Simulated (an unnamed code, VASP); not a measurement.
**SiC in VASP and in the unnamed code**

The input POSCAR:

```
SiC
1.0
    0.0000000000      2.1781449820      2.1781449820
    2.1781449820      0.0000000000      2.1781449820
    2.1781449820      2.1781449820      0.0000000000
Si C
1 1
Direct
   -0.0099399421     -0.0099399421     -0.0099399421
    0.7500000000      0.7500000000      0.7500000000
```

The input INCAR.step1:

```
PREC = Accurate ; ENCUT = 660
ISMEAR = 0 ; SIGMA = 0.05
LREAL = F ; LASPH = T
NELM = 120 ; NBANDS = 11
GGA = PE ; ALGO = Normal
EDIFF = 1E-5 ; LWAVE = T
LCHARG = F ; GGA_COMPAT = F
```

The input INCAR.step2:

```
PREC = Accurate ; ENCUT = 660
EDIFF = 1E-6 ; ISMEAR = 0
SIGMA = 0.05 ; LREAL = F
LASPH = T ; NELM = 120
ALGO = Normal ; ISIF = 2
LWAVE = F ; LCHARG = T
METAGGA = R2SCAN ; LMIXTAU = T
LELF = T ; LVHAR = T
NBANDS = 11 ; ISTART = 1
GGA_COMPAT = F
```

Contents of KPOINTS:

```
regular mesh
0
Gamma
  10 10 10
```

Input for the unnamed code:

```yaml
crystal:
  lattice:
    - [0.0, 2.178144982, 2.178144982]
    - [2.178144982, 0.0, 2.178144982]
    - [2.178144982, 2.178144982, 0.0]
  atoms:
    - { symbol: Si, position: [-0.0099399421, -0.0099399421, -0.0099399421] }
    - { symbol: C, position: [0.75, 0.75, 0.75] }
basis:
  ecutwfc: 500
kpoints:
  mp_grid: { grid: [10, 10, 10] }
hamiltonian:
  xc: r2scan
scf:
  occupations: { method: gaussian, width: 0.05 }
output:
  forces: true
  stress: true
  eigenvalues: true
```

Change from the starting cell: all Si atoms moved +0.075 Å, as atom 1 towards its neighbour atom 2 (C) at 1.886 Å.

Alike in both runs: task single point; functional r2SCAN; k mesh 10 × 10 × 10; occupations gaussian, width 0.05 eV; no spin polarisation.

```csv
,VASP,unnamed code
version,VASP 6.6.1,unnamed code
potentials or method,"VASP PAW PBE potentials, release 64 (Si, C), cutoff 660 eV","scalar-relativistic, plane waves, PAW"
valence electrons in the cell,8,8
```

The unnamed code gave:

* gap on the k mesh at the Fermi level (eV): 1.49
* least direct gap on the mesh (eV): 4.92
* pressure (GPa): 0.8
* traceless stress, the component that is largest in VASP (GPa): 3.19
* rms of the force components (eV/Å): 0.993

Problem. What did VASP give for the same quantities?

Solution. gap on the k mesh at the Fermi level (eV): 1.50; least direct gap on the mesh (eV): 4.94; pressure (GPa): 0.4; traceless stress, the component that is largest in VASP (GPa): 3.16; rms of the force components (eV/Å): 0.989.

VASP's potentials were made for PBE, not for r2SCAN. Atom by atom the forces differ by 0.004 eV/Å (rms over components).

Cost of the runs:

|  | VASP | unnamed code |
| --- | --- | --- |
| wall time | not given | 5.3 s |
| run on | 1 core | 1 thread |
| processor | Intel Xeon 8259CL | Intel Xeon Platinum 8259CL (Skylake/Cascade Lake) |
| launch command | `mpirun -np 1 vasp_std > vasp.out` | `dft run input.yaml --threads 1 --pin off --max-ram 2560MiB --backend cpu --events-out ev --progress --plain --runs-dir out` |

Each run was timed once on a shared host, so it is rough. A run may also have computed things that aren't shown. The unnamed code was a development build.
